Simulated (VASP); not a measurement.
# HF in VASP: notebook

HF is run at these levels: PBE+D3(BJ); tasks: single point, molecular dynamics.

Everything below comes from runs of VASP 6.6.1. Logs are shortened: lines on timing, memory, paths and dates and some standing lists are left out, and cuts for length are marked.

## Step 1: The cell of the first run

The cell holds a disordered packing, 20 atoms: a = 7.617 Å, b = 7.617 Å, c = 7.617 Å, α = 90.00°, β = 90.00°, γ = 90.00°.

## Step 2: Single point, PBE+D3(BJ)

INCAR reads:

```
SYSTEM = HF
  ALGO = Normal
  EDIFF = 1E-6
  ENCUT = 520
  GGA = PE
  GGA_COMPAT = .FALSE.
  ISIF = 2
  ISMEAR = -1
  IVDW = 12
  LASPH = .TRUE.
  LCHARG = .FALSE.
  LREAL = .FALSE.
  LWAVE = .FALSE.
  NBANDS = 56
  NELM = 120
  PREC = Accurate
  SIGMA = 0.02
```

KPOINTS reads:

```
k-points
0
G
  1 1 1
  0 0 0
```

POSCAR reads:

```
HF
1.0
    7.6174120000      0.0000000000      0.0000000000
    0.0000000000      7.6174120000      0.0000000000
    0.0000000000      0.0000000000      7.6174120000
F H
10 10
Direct
    0.0651271062      0.2515027414      0.1867169585
    0.4851253943      0.7549151864      0.8677750396
    0.3177325842      0.4910197847      0.0065113978
    0.7114489803     -0.0399742065      0.1757027190
   -0.0518811376      0.9969527708      0.9709596908
    0.5432553733      0.4309862720      0.3763876760
    0.3877957501      0.0574342047      0.3216184184
    0.3563940089      0.1060202599      0.9555607600
    0.6475690169      0.7428769771      0.4328372943
    0.4868976498      0.0567253025      0.6541591816
    0.1649772915      0.2829176103      0.1270116412
    0.4521351871      0.7342257449      0.7499791268
    0.3437650478      0.6201581324      0.0002888120
    0.8047352565     -0.0377949886      0.0754718269
    0.0145587504      1.0766517552      1.0497791113
    0.6035908259      0.5312828031      0.3791182622
    0.4459782404      0.1348489487      0.2560580943
    0.4621385846      0.1022919595      0.8744964825
    0.6868737046      0.8194646686      0.3331315150
    0.3970377341      0.0723211505      0.5690646640
```

Potentials or basis: VASP PAW PBE potentials, release 64 (F, H).

Run with:

```console
> cat potpaw_PBE.64/F/POTCAR potpaw_PBE.64/H/POTCAR > POTCAR
> mpirun -np 1 vasp_gam > vasp.out
```

OUTCAR:

```text
SYSTEM = HF
   EDIFF = 1E-6
   ENCUT = 520
   GGA = PE
   ISIF = 2
   ISMEAR = -1
   IVDW = 12
   LASPH = .TRUE.
   LREAL = .FALSE.
   NELM = 120
   PREC = Accurate
 IVDW          = 12

 ion  position               nearest neighbor table
   1  0.065  0.252  0.187-  11 0.92
   2  0.485  0.755  0.868-  12 0.95
   3  0.318  0.491  0.007-  13 1.00
   4  0.711  0.960  0.176-  14 1.04
   5  0.948  0.997  0.971-  15 0.99  14 1.38
   6  0.543  0.431  0.376-  16 0.89
   7  0.388  0.057  0.322-  17 0.89
   8  0.356  0.106  0.956-  18 1.02
   9  0.648  0.743  0.433-  19 1.00
  10  0.487  0.057  0.654-  20 0.95
  11  0.165  0.283  0.127-   1 0.92
  12  0.452  0.734  0.750-   2 0.95
  13  0.344  0.620  0.000-   3 1.00
  14  0.805  0.962  0.075-   4 1.04   5 1.38
  15  0.015  0.077  0.050-   5 0.99
  16  0.604  0.531  0.379-   6 0.89
  17  0.446  0.135  0.256-   7 0.89
  18  0.462  0.102  0.874-   8 1.02
  19  0.687  0.819  0.333-   9 1.00
  20  0.397  0.072  0.569-  10 0.95

  LATTYP: Found a simple cubic cell.
 ALAT       =     7.6174120000

  Lattice vectors:

 A1 = (   7.6174120000,   0.0000000000,   0.0000000000)
 A2 = (   0.0000000000,   7.6174120000,   0.0000000000)
 A3 = (   0.0000000000,   0.0000000000,   7.6174120000)

Analysis of symmetry for initial positions (statically):
=====================================================================
 Subroutine PRICEL returns:
 Original cell was already a primitive cell.

 Routine SETGRP: Setting up the symmetry group for a
 simple cubic supercell.

 Subroutine GETGRP returns: Found  1 space group operations
 (whereof  1 operations were pure point group operations)
 out of a pool of 48 trial point group operations.

The static configuration has the point symmetry C_1 .

Analysis of symmetry for dynamics (positions and initial velocities):
=====================================================================
 Subroutine PRICEL returns:
 Original cell was already a primitive cell.

 Routine SETGRP: Setting up the symmetry group for a
 simple cubic supercell.

 Subroutine GETGRP returns: Found  1 space group operations
 (whereof  1 operations were pure point group operations)
 out of a pool of 48 trial point group operations.

The dynamic configuration has the point symmetry C_1 .

 Subroutine INISYM returns: Found  1 space group operations
 (whereof  1 operations are pure point group operations),
 and found     1 'primitive' translations

----------------------------------------------------------------------------------------

                                     Primitive cell

  volume of cell :     442.0001

  direct lattice vectors                    reciprocal lattice vectors
     7.617412000  0.000000000  0.000000000     0.131278182  0.000000000  0.000000000
     0.000000000  7.617412000  0.000000000     0.000000000  0.131278182  0.000000000
     0.000000000  0.000000000  7.617412000     0.000000000  0.000000000  0.131278182

  length of vectors
     7.617412000  7.617412000  7.617412000     0.131278182  0.131278182  0.131278182

  position of ions in fractional coordinates (direct lattice)
     0.065127106  0.251502741  0.186716958
     0.485125394  0.754915186  0.867775040
     0.317732584  0.491019785  0.006511398
     0.711448980  0.960025794  0.175702719
     0.948118862  0.996952771  0.970959691
     0.543255373  0.430986272  0.376387676
[... 12 lines left out ...]
     0.686873705  0.819464669  0.333131515
     0.397037734  0.072321151  0.569064664

  ion indices of the primitive-cell ions
   primitive index   ion index
                 1           1
                 2           2
                 3           3
                 4           4
                 5           5
                 6           6
[... 12 lines left out ...]
                19          19
                20          20

----------------------------------------------------------------------------------------

 KPOINTS: k-points

Automatic generation of k-mesh.
 Grid dimensions read from file:
 generate k-points for:    1    1    1

 Generating k-lattice:

  Cartesian coordinates                     Fractional coordinates (reciprocal lattice)
     0.131278182  0.000000000  0.000000000     1.000000000  0.000000000  0.000000000
     0.000000000  0.131278182  0.000000000     0.000000000  1.000000000  0.000000000
     0.000000000  0.000000000  0.131278182     0.000000000  0.000000000  1.000000000

  Length of vectors
     0.131278182  0.131278182  0.131278182

  Shift w.r.t. Gamma in fractional coordinates (k-lattice)
     0.000000000  0.000000000  0.000000000

 Subroutine IBZKPT returns following result:
 ===========================================

 Found      1 irreducible k-points:

 Following reciprocal coordinates:
            Coordinates               Weight
  0.000000  0.000000  0.000000      1.000000
   k-points           NKPTS =      1   k-points in BZ     NKDIM =      1   number of bands    NBANDS=     56
   number of dos      NEDOS =    301   number of ions     NIONS =     20
   total plane-waves  NPLWV = 216000
   dimension x,y,z NGX =    60 NGY =   60 NGZ =   60
   dimension x,y,z NGXF=   120 NGYF=  120 NGZF=  120
   ions per type =              10  10
   NGX,Y,Z   is equivalent  to a cutoff of  13.09, 13.09, 13.09 a.u.
   NGXF,Y,Z  is equivalent  to a cutoff of  26.19, 26.19, 26.19 a.u.
 SYSTEM =  HF
   PREC   = accura    normal or accurate (medium, high low for compatibility)
   ISTART =      0    job   : 0-new  1-cont  2-samecut
   ICHARG =      2    charge: 1-file 2-atom 10-const
   ISPIN  =      1    spin polarized calculation?
   LNONCOLLINEAR =      F non collinear calculations
   LSORBIT =      F    spin-orbit coupling
   LASPH  =      T    aspherical Exc in radial PAW
   ENCUT  =  520.0 eV  38.22 Ry    6.18 a.u.  14.16 14.16 14.16*2*pi/ulx,y,z
   NELM   =    120;   NELMIN=  2; NELMDL= -5     # of ELM steps
   EDIFF  = 0.1E-05   stopping-criterion for ELM
   LREAL  =      F    real-space projection
   EDIFFG = 0.1E-04   stopping-criterion for IOM
   NSW    =      0    number of steps for IOM
   IBRION =     -1    ionic relax: 0-MD 1-quasi-New 2-CG
   NFREE  =      0    steps in history (QN), initial steepest desc. (CG)
   ISIF   =      2    stress and relaxation
   ISYM   =      2    0-nonsym 1-usesym 2-fastsym
   POTIM  = 0.5000    time-step for ionic-motion
   TEBEG  =    0.0;   TEEND  =   0.0 temperature during run
   PSTRESS=    0.0 pullay stress
   NELECT =      80.0000    total number of electrons
   NUPDOWN=      -1.0000    fix difference up-down
   EMIN   =  10.00;   EMAX   =-10.00  energy-range for DOS
   EFERMI =   0.00;   METHOD = LEGACY
   ISMEAR =    -1;   SIGMA  =   0.02  broadening in eV -4-tet -1-fermi 0-gaus
   EFERMI_NEDOS =   21; number of points for ismear=-14 and -15
   IALGO  =     38    algorithm
   IMIX   =      4    mixing-type and parameters
     AMIX     =   0.40;   BMIX     =  1.00
     AMIX_MAG =   1.60;   BMIX_MAG =  1.00
  volume/ion in A,a.u.               =      22.10       149.14
  Fermi-wavevector in a.u.,A,eV,Ry     =   0.926042  1.749966 11.667729  0.857554
  Thomas-Fermi vector in A             =   2.051962
   LORBIT       =      0    0 simple, 1 ext, 2 COOP (PROOUT), +10 PAW based schemes
   GGA     = PE    functional components
   LHFCALC =     F    Hartree Fock is set to
   AEXX    =    0.0000 exact exchange contribution
   IVDW    =    12    specifies the selected vdW correction
   LEPSILON=     F    determine dielectric tensor
   LRPA    =     F    only Hartree local field effects (RPA)
 non-spin polarized calculation
  energy-cutoff  :      520.00
  volume of cell :      442.00
 maximum number of plane-waves:      5919
 NGX is ok and might be reduce to    60

 number of electron      79.9999996 magnetization

 Free energy of the ion-electron system (eV)
  ---------------------------------------------------
  ext. energy  EPLUGINS =         0.00000000
  ---------------------------------------------------
  free energy    TOTEN  =       -80.87567821 eV

  energy without entropy =      -80.87567821  energy(sigma->0) =      -80.87567821

 E-fermi :  -6.7437     XC(G=0):  -4.6250

 val. band max:       -7.3176823763   @ k =   0.0000   0.0000   0.0000
 cond. band min:      -0.6620881540   @ k =   0.0000   0.0000   0.0000
 fundamental gap:      6.6555942223
 Fermi energy:        -6.7436561903

 k-point     1 :       0.0000    0.0000    0.0000
  band No.  band energies     occupation
      1     -29.7591      2.00000
      2     -29.3723      2.00000
      3     -29.0722      2.00000
      4     -29.0235      2.00000
      5     -28.6664      2.00000
      6     -28.2314      2.00000
[... 44 lines left out ...]
     51       4.1419      0.00000
     52       4.3947      0.00000
 [bands above 52 left out]

------------------------ aborting loop because EDIFF is reached ----------------------------------------

 Edisp (eV)   -0.31552

 E8    (eV) :    -0.0654

  FORCE on cell =-STRESS in cart. coord.  units (eV):
  Direction    XX          YY          ZZ          XY          YZ          ZX
  --------------------------------------------------------------------------------------
  -------------------------------------------------------------------------------------
  Total      -0.30726     0.10780    -2.77115     1.87242    -1.50356     0.32147
  in kB      -1.11375     0.39075   -10.04496     6.78723    -5.45015     1.16528
  external pressure =       -3.59 kB  Pullay stress =        0.00 kB

 VOLUME and BASIS-vectors are now :
 -----------------------------------------------------------------------------
  energy-cutoff  :      520.00
  volume of cell :      442.00
      direct lattice vectors                 reciprocal lattice vectors
     7.617412000  0.000000000  0.000000000     0.131278182  0.000000000  0.000000000
     0.000000000  7.617412000  0.000000000     0.000000000  0.131278182  0.000000000
     0.000000000  0.000000000  7.617412000     0.000000000  0.000000000  0.131278182

 POSITION                                       TOTAL-FORCE (eV/Angst)
 -----------------------------------------------------------------------------------
      0.49610      1.91580      1.42230        -1.500631     -0.976115      0.415946
      3.69540      5.75050      6.61020        -0.132301     -0.069508      0.014428
      2.42030      3.74030      0.04960         0.135976      2.016431      0.083973
      5.41940      7.31291      1.33840         0.758756     -0.255508     -0.829919
      7.22221      7.59420      7.39620         0.694686      0.572139      0.567687
      4.13820      3.28300      2.86710        -2.006684     -3.639982     -0.185247
[... 12 lines left out ...]
      5.23220      6.24220      2.53760        -0.529232     -0.500656      0.861515
      3.02440      0.55090      4.33480         0.274451      0.109636     -0.282018
 -----------------------------------------------------------------------------------
    total drift:                                0.000305      0.002598      0.000490

  FREE ENERGIE OF THE ION-ELECTRON SYSTEM (eV)
  ---------------------------------------------------
  free  energy   TOTEN  =       -81.1911974098 eV

  energy  without entropy=      -81.1911974098  energy(sigma->0) =      -81.19119741
```

It took 96 s on 1 thread of Intel Xeon 8259CL, shared host; peak memory 0.45 GiB.

Results:

* Free energy: -81.1912 eV
* Pressure: -0.4 GPa
* Largest force: 4.161 eV/Å
* Dispersion energy per atom: -0.016 eV

Forces in eV/Å, atoms in the order of the input:
```
F   -1.501 -0.976  0.416
F   -0.132 -0.070  0.014
F    0.136  2.016  0.084
F    0.759 -0.256 -0.830
F    0.695  0.572  0.568
F   -2.007 -3.640 -0.185
F   -2.022 -2.289  2.194
F    1.899  0.147 -0.957
F    0.623  0.762 -1.133
F    0.175 -0.044  0.062
H    1.704  0.882 -0.870
H    0.200  0.103  0.018
H   -0.157 -2.260 -0.076
H   -0.987 -0.034  1.259
H   -0.474 -0.263 -0.483
H    1.845  3.468  0.210
H    1.892  2.291 -2.003
H   -2.391 -0.019  1.133
H   -0.529 -0.501  0.862
H    0.274  0.110 -0.282
```

Caveat: the k points lie up to 0.82 Å⁻¹ apart, too coarse for converged energies, forces and pressures.

## Step 3: Molecular dynamics, PBE+D3(BJ)

INCAR reads:

```
PREC     = Normal         # precision mode
ENCUT    = 440            # plane-wave cutoff, eV
EDIFF    = 1E-5           # SCF threshold, eV
ISMEAR   = -1             # smearing method
SIGMA    = 0.02           # smearing width, eV
LREAL    = F              # projectors in reciprocal space
LASPH    = T              # aspherical terms in the spheres
NELM     = 120            # most SCF steps
ALGO     = Normal         # electronic algorithm
ISIF     = 2              # what is computed and relaxed
LWAVE    = F              # write WAVECAR
LCHARG   = F              # write CHGCAR
GGA      = PE             # functional
IVDW     = 12             # dispersion correction
NBANDS   = 56             # bands
IBRION   = 0              # ionic algorithm
NSW      = 40             # ionic steps
POTIM    = 0.5            # step
TEBEG    = 700.0        
TEEND    = 700.0        
ISYM     = 0            
NELMIN   = 4            
RANDOM_SEED= 81074 0 0    
MDALGO   = 3            
LANGEVIN_GAMMA= 20 20        
GGA_COMPAT= F            
MAXMIX   = 40
```

KPOINTS reads:

```
Automatic mesh
0
Gamma
  1 1 1
```

POSCAR reads:

```
HF
1.0
    7.6174120000      0.0000000000      0.0000000000
    0.0000000000      7.6174120000      0.0000000000
    0.0000000000      0.0000000000      7.6174120000
F H
10 10
Direct
    0.0360692700      0.3748969300      0.0989981400
    0.5234831700      0.6886929300      0.8066695000
    0.3309682200      0.5594330700      0.0623111800
    0.7450268300     -0.0610184500      0.1761421200
    0.0458116500      0.9433824100      1.0198950400
    0.5288576000      0.3993270900      0.5053878000
    0.3435312700      0.1469387200      0.3977642100
    0.2783746700      0.1544871400      0.8753700200
    0.6430419000      0.7074478500      0.4008597700
    0.4941454300      0.0020563000      0.6528204800
    0.1390590000      0.4385461100      0.0690542100
    0.5158586600      0.7896795700      0.7336765800
    0.3890870500      0.6066541000     -0.0378216900
    0.8572329400     -0.0490980000      0.1207367900
    0.1202760200      1.0362576000      0.9785012600
    0.5820035800      0.5013213200      0.4552737400
    0.3878054900      0.2665789600      0.4161375800
    0.3654796800      0.1012863000      0.8024737500
    0.6908138800      0.7767578000      0.3070097000
    0.4469548900      0.0414848700      0.5406939100
```

Potentials or basis: VASP PAW PBE potentials, release 64 (F, H).

Run with:

```console
> cat potpaw_PBE.64/F/POTCAR potpaw_PBE.64/H/POTCAR > POTCAR
> mpirun -np 1 vasp_gam > vasp.out
```

Wall time 10 min (1 thread of Intel Xeon 8259CL, shared host); peak memory 0.27 GiB.

The run converged. Its results:

* Dispersion energy per atom: -0.015 eV

Caveat: the k points lie up to 0.82 Å⁻¹ apart, too coarse for converged energies, forces and pressures; the cutoff is under 1.25 times the usual one of these potentials, so pressure, stress and relaxed cells hold a basis-set (Pulay) error.
